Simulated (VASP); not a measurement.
# ZnCd2SeS2 (P4mm) in VASP: single point with PBE

Aim: the single point of ZnCd2SeS2 with PBE.

Everything below comes from runs of VASP 6.6.1. Logs are shortened: lines on timing, memory, paths and dates and some standing lists are left out, and cuts for length are marked.

## (1) The cell of the first run

It takes space group P4mm (No. 99, tetragonal). Conventional cell: a = 4.702 Å, b = 4.702 Å, c = 6.611 Å, α = 90.00°, β = 90.00°, γ = 90.00°. Zn (site symmetry 4mm) has 4 S at 2.57 Å and 4 Cd at 3.08 Å within 3.4 Å. Cd (site symmetry 2mm) has 2 S at 3.03 to 3.58 Å and 2 Zn at 3.08 Å and 4 Cd at 3.32 Å and 2 Se at 3.84 Å within 4.0 Å. Within 3.2 Å of Se (site symmetry 4mm) lie 4 S at 2.41 Å. Within 3.4 Å of S (site symmetry 2mm) lie 2 Se at 2.41 Å and 2 Zn at 2.57 Å and 1 Cd at 3.03 Å and 4 S at 3.32 Å.

The cell was generated, and may not be a known phase.

## (2) Single point, PBE

INCAR reads:

```
  PREC = Accurate
  ENCUT = 500
  EDIFF = 1E-6
  ISMEAR = 0
  SIGMA = 0.15
  LREAL = F
  LASPH = T
  NELM = 120
  ALGO = Normal
  ISIF = 2
  LWAVE = F
  LCHARG = F
  GGA = PE
  NBANDS = 36
  GGA_COMPAT = F
```

KPOINTS reads:

```
Automatic mesh
0
Gamma
  3 3 2
```

POSCAR reads:

```
ZnCd2SeS2
1.0
    4.7016104039      0.0000000000      0.0000000000
    0.0000000000      4.7016104039      0.0000000000
    0.0000000000      0.0000000000      6.6106936006
Zn Cd Se S
1 2 1 2
Direct
    0.5000000000      0.5000000000      0.9723918225
    0.5000000000      0.0000000000      0.6706803910
    0.0000000000      0.5000000000      0.6706803910
    0.0000000000      0.0000000000      0.2118065574
    0.5000000000      0.0000000000      0.1293013541
    0.0000000000      0.5000000000      0.1293013541
```

Potentials or basis: VASP PAW PBE potentials, release 64 (Zn, Cd, Se, S).

Run with:

```
> cat potpaw_PBE.64/Zn/POTCAR potpaw_PBE.64/Cd/POTCAR potpaw_PBE.64/Se/POTCAR potpaw_PBE.64/S/POTCAR > POTCAR
> mpirun -np 1 vasp_std > vasp.out
```

OUTCAR:

```text
PREC = Accurate
   ENCUT = 500
   EDIFF = 1E-6
   ISMEAR = 0
   LREAL = F
   LASPH = T
   NELM = 120
   ISIF = 2
   GGA = PE

 ion  position               nearest neighbor table
   1  0.500  0.500  0.972-   5 2.57   6 2.57   5 2.57   6 2.57   2 3.08   2 3.08   3 3.08   3 3.08

   2  0.500  0.000  0.671-   5 3.03   1 3.08   1 3.08   3 3.32   3 3.32   3 3.32   3 3.32
   3  0.000  0.500  0.671-   6 3.03   1 3.08   1 3.08   2 3.32   2 3.32   2 3.32   2 3.32
   4  0.000  0.000  0.212-   5 2.41   6 2.41   6 2.41   5 2.41
   5  0.500  0.000  0.129-   4 2.41   4 2.41   1 2.57   1 2.57   2 3.03
   6  0.000  0.500  0.129-   4 2.41   4 2.41   1 2.57   1 2.57   3 3.03

  LATTYP: Found a simple tetragonal cell.
 ALAT       =     4.7016104039
 C/A-ratio  =     1.4060487860

  Lattice vectors:

 A1 = (   4.7016104039,   0.0000000000,   0.0000000000)
 A2 = (   0.0000000000,   4.7016104039,   0.0000000000)
 A3 = (   0.0000000000,   0.0000000000,   6.6106936006)

Analysis of symmetry for initial positions (statically):
=====================================================================
 Subroutine PRICEL returns:
 Original cell was already a primitive cell.

 Routine SETGRP: Setting up the symmetry group for a
 simple tetragonal supercell.

 Subroutine GETGRP returns: Found  8 space group operations
 (whereof  8 operations were pure point group operations)
 out of a pool of 16 trial point group operations.

The static configuration has the point symmetry C_4v.

Analysis of symmetry for dynamics (positions and initial velocities):
=====================================================================
 Subroutine PRICEL returns:
 Original cell was already a primitive cell.

 Routine SETGRP: Setting up the symmetry group for a
 simple tetragonal supercell.

 Subroutine GETGRP returns: Found  8 space group operations
 (whereof  8 operations were pure point group operations)
 out of a pool of 16 trial point group operations.

The dynamic configuration has the point symmetry C_4v.

 Subroutine INISYM returns: Found  8 space group operations
 (whereof  8 operations are pure point group operations),
 and found     1 'primitive' translations

----------------------------------------------------------------------------------------

                                     Primitive cell

  volume of cell :     146.1303

  direct lattice vectors                    reciprocal lattice vectors
     4.701610404  0.000000000  0.000000000     0.212693080  0.000000000  0.000000000
     0.000000000  4.701610404  0.000000000     0.000000000  0.212693080  0.000000000
     0.000000000  0.000000000  6.610693601     0.000000000  0.000000000  0.151270057

  length of vectors
     4.701610404  4.701610404  6.610693601     0.212693080  0.212693080  0.151270057

  position of ions in fractional coordinates (direct lattice)
     0.500000000  0.500000000  0.972391823
     0.500000000  0.000000000  0.670680391
     0.000000000  0.500000000  0.670680391
     0.000000000  0.000000000  0.211806557
     0.500000000  0.000000000  0.129301354
     0.000000000  0.500000000  0.129301354

  ion indices of the primitive-cell ions
   primitive index   ion index
                 1           1
                 2           2
                 3           3
                 4           4
                 5           5
                 6           6

----------------------------------------------------------------------------------------

 KPOINTS: Automatic mesh

Automatic generation of k-mesh.
 Grid dimensions read from file:
 generate k-points for:    3    3    2

 Generating k-lattice:

  Cartesian coordinates                     Fractional coordinates (reciprocal lattice)
     0.070897693  0.000000000  0.000000000     0.333333333  0.000000000  0.000000000
     0.000000000  0.070897693  0.000000000     0.000000000  0.333333333  0.000000000
     0.000000000  0.000000000  0.075635029     0.000000000  0.000000000  0.500000000

  Length of vectors
     0.070897693  0.070897693  0.075635029

  Shift w.r.t. Gamma in fractional coordinates (k-lattice)
     0.000000000  0.000000000  0.000000000

 Subroutine IBZKPT returns following result:
 ===========================================

 Found      6 irreducible k-points:

 Following reciprocal coordinates:
            Coordinates               Weight
  0.000000  0.000000  0.000000      1.000000
  0.333333  0.000000  0.000000      4.000000
  0.333333  0.333333  0.000000      4.000000
  0.000000  0.000000  0.500000      1.000000
  0.333333  0.000000  0.500000      4.000000
  0.333333  0.333333  0.500000      4.000000
   k-points           NKPTS =      6   k-points in BZ     NKDIM =      6   number of bands    NBANDS=     36
   number of dos      NEDOS =    301   number of ions     NIONS =      6
   total plane-waves  NPLWV =  62208
   dimension x,y,z NGX =    36 NGY =   36 NGZ =   48
   dimension x,y,z NGXF=    72 NGYF=   72 NGZF=   96
   ions per type =               1   2   1   2
   NGX,Y,Z   is equivalent  to a cutoff of  12.73, 12.73, 12.07 a.u.
   NGXF,Y,Z  is equivalent  to a cutoff of  25.46, 25.46, 24.14 a.u.
 SYSTEM =  unknown system
   PREC   = accura    normal or accurate (medium, high low for compatibility)
   ISTART =      0    job   : 0-new  1-cont  2-samecut
   ICHARG =      2    charge: 1-file 2-atom 10-const
   ISPIN  =      1    spin polarized calculation?
   LNONCOLLINEAR =      F non collinear calculations
   LSORBIT =      F    spin-orbit coupling
   LASPH  =      T    aspherical Exc in radial PAW
   ENCUT  =  500.0 eV  36.75 Ry    6.06 a.u.   8.57  8.57 12.05*2*pi/ulx,y,z
   NELM   =    120;   NELMIN=  2; NELMDL= -5     # of ELM steps
   EDIFF  = 0.1E-05   stopping-criterion for ELM
   LREAL  =      F    real-space projection
   EDIFFG = 0.1E-04   stopping-criterion for IOM
   NSW    =      0    number of steps for IOM
   IBRION =     -1    ionic relax: 0-MD 1-quasi-New 2-CG
   NFREE  =      0    steps in history (QN), initial steepest desc. (CG)
   ISIF   =      2    stress and relaxation
   ISYM   =      2    0-nonsym 1-usesym 2-fastsym
   POTIM  = 0.5000    time-step for ionic-motion
   TEBEG  =    0.0;   TEEND  =   0.0 temperature during run
   PSTRESS=    0.0 pullay stress
   NELECT =      54.0000    total number of electrons
   NUPDOWN=      -1.0000    fix difference up-down
   EMIN   =  10.00;   EMAX   =-10.00  energy-range for DOS
   EFERMI =   0.00;   METHOD = LEGACY
   ISMEAR =     0;   SIGMA  =   0.15  broadening in eV -4-tet -1-fermi 0-gaus
   EFERMI_NEDOS =   21; number of points for ismear=-14 and -15
   IALGO  =     38    algorithm
   IMIX   =      4    mixing-type and parameters
     AMIX     =   0.40;   BMIX     =  1.00
     AMIX_MAG =   1.60;   BMIX_MAG =  1.00
  volume/ion in A,a.u.               =      24.36       164.36
  Fermi-wavevector in a.u.,A,eV,Ry     =   1.174787  2.220026 18.777750  1.380126
  Thomas-Fermi vector in A             =   2.311179
   LORBIT       =      0    0 simple, 1 ext, 2 COOP (PROOUT), +10 PAW based schemes
   GGA     = PE    functional components
   LHFCALC =     F    Hartree Fock is set to
   AEXX    =    0.0000 exact exchange contribution
   IVDW    =     0    specifies the selected vdW correction
   LEPSILON=     F    determine dielectric tensor
   LRPA    =     F    only Hartree local field effects (RPA)
 non-spin polarized calculation
 Gauss-broadening in eV      SIGMA  =   0.15
  energy-cutoff  :      500.00
  volume of cell :      146.13
 maximum number of plane-waves:      3728
 NGX is ok and might be reduce to    36

 number of electron      54.0000015 magnetization

 Free energy of the ion-electron system (eV)
  ---------------------------------------------------
  ext. energy  EPLUGINS =         0.00000000
  ---------------------------------------------------
  free energy    TOTEN  =       -14.03906653 eV

  energy without entropy =      -14.01576627  energy(sigma->0) =      -14.02741640

 E-fermi :   2.3401     XC(G=0):  -9.3642

 val. band max:        2.3315320909   @ k =   0.3333   0.3333   0.5000
 cond. band min:       2.6303154153   @ k =   0.3333   0.3333   0.5000
 fundamental gap:      0.2987833244
 Fermi energy:         2.3401197960

 k-point     1 :       0.0000    0.0000    0.0000
  band No.  band energies     occupation
      1     -13.7296      2.00000
      2      -9.9939      2.00000
      3      -8.0829      2.00000
      4      -6.0853      2.00000
      5      -5.9717      2.00000
      6      -5.8687      2.00000
[... 28 lines left out ...]
     35       7.9912      0.00000
     36       9.6243      0.00000

 k-point     2 :       0.3333    0.0000    0.0000
  band No.  band energies     occupation
      1     -13.2840      2.00000
      2     -10.8203      2.00000
      3      -8.6502      2.00000
      4      -5.9093      2.00000
      5      -5.8339      2.00000
      6      -5.7882      2.00000
[... 28 lines left out ...]
     35       8.1540      0.00000
     36       8.8235      0.00000

 k-point     3 :       0.3333    0.3333    0.0000
  band No.  band energies     occupation
      1     -12.7639      2.00000
      2     -10.8576      2.00000
      3     -10.1118      2.00000
      4      -5.9545      2.00000
      5      -5.8909      2.00000
      6      -5.8082      2.00000
[... 28 lines left out ...]
     35       7.9277      0.00000
     36       9.4135      0.00000

 k-point     4 :       0.0000    0.0000    0.5000
  band No.  band energies     occupation
      1     -13.7229      2.00000
      2      -9.9787      2.00000
      3      -8.1017      2.00000
      4      -6.0851      2.00000
      5      -5.9753      2.00000
      6      -5.9068      2.00000
[... 28 lines left out ...]
     35       7.4191      0.00000
     36       8.3144      0.00000

 k-point     5 :       0.3333    0.0000    0.5000
  band No.  band energies     occupation
      1     -13.2784      2.00000
      2     -10.8081      2.00000
      3      -8.6484      2.00000
      4      -5.9081      2.00000
      5      -5.8461      2.00000
      6      -5.8253      2.00000
[... 28 lines left out ...]
     35       8.2316      0.00000
     36       8.6936      0.00000

 k-point     6 :       0.3333    0.3333    0.5000
  band No.  band energies     occupation
      1     -12.7595      2.00000
      2     -10.8451      2.00000
      3     -10.1056      2.00000
      4      -5.9635      2.00000
      5      -5.8994      2.00000
      6      -5.8187      2.00000
[... 28 lines left out ...]
     35       8.3091      0.00000
     36       8.7490      0.00000

------------------------ aborting loop because EDIFF is reached ----------------------------------------

  FORCE on cell =-STRESS in cart. coord.  units (eV):
  Direction    XX          YY          ZZ          XY          YZ          ZX
  --------------------------------------------------------------------------------------
  -------------------------------------------------------------------------------------
  Total       -0.0320642     -0.0320642     -0.1011552      0.0000000      0.0000000      0.0000000
  in kB       -0.3515529     -0.3515529     -1.1090693      0.0000000      0.0000000      0.0000000
  external PRESSURE =      -0.6040584 kB  Pullay stress =       0.0000000 kB

 VOLUME and BASIS-vectors are now :
 -----------------------------------------------------------------------------
  energy-cutoff  :      500.00
  volume of cell :      146.13
      direct lattice vectors                 reciprocal lattice vectors
     4.701610404  0.000000000  0.000000000     0.212693080  0.000000000  0.000000000
     0.000000000  4.701610404  0.000000000     0.000000000  0.212693080  0.000000000
     0.000000000  0.000000000  6.610693601     0.000000000  0.000000000  0.151270057

 POSITION                                       TOTAL-FORCE (eV/Angst)
 -----------------------------------------------------------------------------------
      2.35081      2.35081      6.42818        -0.000000      0.000000     -0.026151
      2.35081      0.00000      4.43366        -0.000000     -0.000000      0.014277
      0.00000      2.35081      4.43366        -0.000000     -0.000000      0.014277
      0.00000      0.00000      1.40019        -0.000000     -0.000000     -0.049836
      2.35081      0.00000      0.85477        -0.000000     -0.000000      0.023717
      0.00000      2.35081      0.85477         0.000000     -0.000000      0.023717
 -----------------------------------------------------------------------------------
    total drift:                                0.000000      0.000000      0.000781

  FREE ENERGIE OF THE ION-ELECTRON SYSTEM (eV)
  ---------------------------------------------------
  free  energy   TOTEN  =       -14.0390665261 eV

  energy  without entropy=      -14.0157662724  energy(sigma->0) =      -14.02741640
```

It took 69 s on 1 thread of AMD EPYC 7R13, shared host; peak memory 0.25 GiB.

Results:

| Property | Result |
| --- | --- |
| Free energy | -14.0391 eV |
| Pressure | -0.1 GPa |
| Largest force | 0.050 eV/Å |
| Band gap on the k mesh | zero (bands 27 and 28 overlap by 1.34 eV) |

Forces on the atoms (eV/Å):
```
Zn   0.000  0.000 -0.026
Cd   0.000  0.000  0.014
Cd   0.000  0.000  0.014
Se   0.000  0.000 -0.050
S    0.000  0.000  0.024
S    0.000  0.000  0.024
```

Caveat: the k points lie up to 0.48 Å⁻¹ apart, too coarse for converged energies and pressures of a metal.

The gap in the log of VASP goes by the Fermi energy; the results here count the filled bands.